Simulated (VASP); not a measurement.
Write the native input for VASP 6.6.1 that does the following.

| Quantity | Value |
| --- | --- |
| Task | single point |
| Functional | PBE |
| Potentials or basis | VASP PAW PBE potentials, release 64 (Cd, Te, O) |
| Cutoff | 600 eV |
| k mesh | 2 × 2 × 2 |
| Occupations | gaussian, width 0.15 eV |
| Spin | no spin polarisation |
| Dipole correction | no |
| Further INCAR settings | ALGO = Normal; EDIFF = 1e-06; NBANDS = 46 |

The structure of Cd4Te3O lies in POSCAR:

```
Cd4Te3O
1.0
    5.9349418160      0.0000000000      0.0000000000
    0.0000000000      5.9349418160      0.0000000000
    0.0000000000      0.0000000000      5.9349418160
Cd Te O
4 3 1
Direct
    0.5000000000      0.5000000000      0.5000000000
    0.0000000000      0.5000000000      0.5000000000
    0.5000000000      0.0000000000      0.5000000000
    0.5000000000      0.5000000000      0.0000000000
    0.5000000000      0.0000000000      0.0000000000
    0.0000000000      0.5000000000      0.0000000000
    0.0000000000      0.0000000000      0.5000000000
    0.0000000000      0.0000000000      0.0000000000
```

The cell was generated, and may not be a known phase.

These files were run (other wordings do the same):

INCAR

```
  PREC = Accurate
  ENCUT = 600
  EDIFF = 1E-6
  ISMEAR = 0
  SIGMA = 0.15
  LREAL = False
  LASPH = True
  NELM = 120
  ALGO = Normal
  ISIF = 2
  LWAVE = False
  LCHARG = False
  GGA = PE
  NBANDS = 46
  GGA_COMPAT = False
```

KPOINTS

```
Automatic mesh
0
Gamma
  2 2 2
```

Potentials or basis: VASP PAW PBE potentials, release 64 (Cd, Te, O).

Command:

```sh
$ cat potpaw_PBE.64/Cd/POTCAR potpaw_PBE.64/Te/POTCAR potpaw_PBE.64/O/POTCAR > POTCAR
$ mpirun -np 1 vasp_std > vasp.out
```

It gave:

The pressure is -0.1 GPa and the band gap on the k mesh is zero (filled and empty bands touch).

Caveat: the k points lie up to 0.53 Å⁻¹ apart; semilocal functionals underestimate gaps, and a narrow one can read as zero; spin-orbit coupling is left out, which moves the levels of the heavy elements.

Wall time 69 s on 1 thread of Intel Xeon 8481C (shared host), peak memory 0.34 GiB.
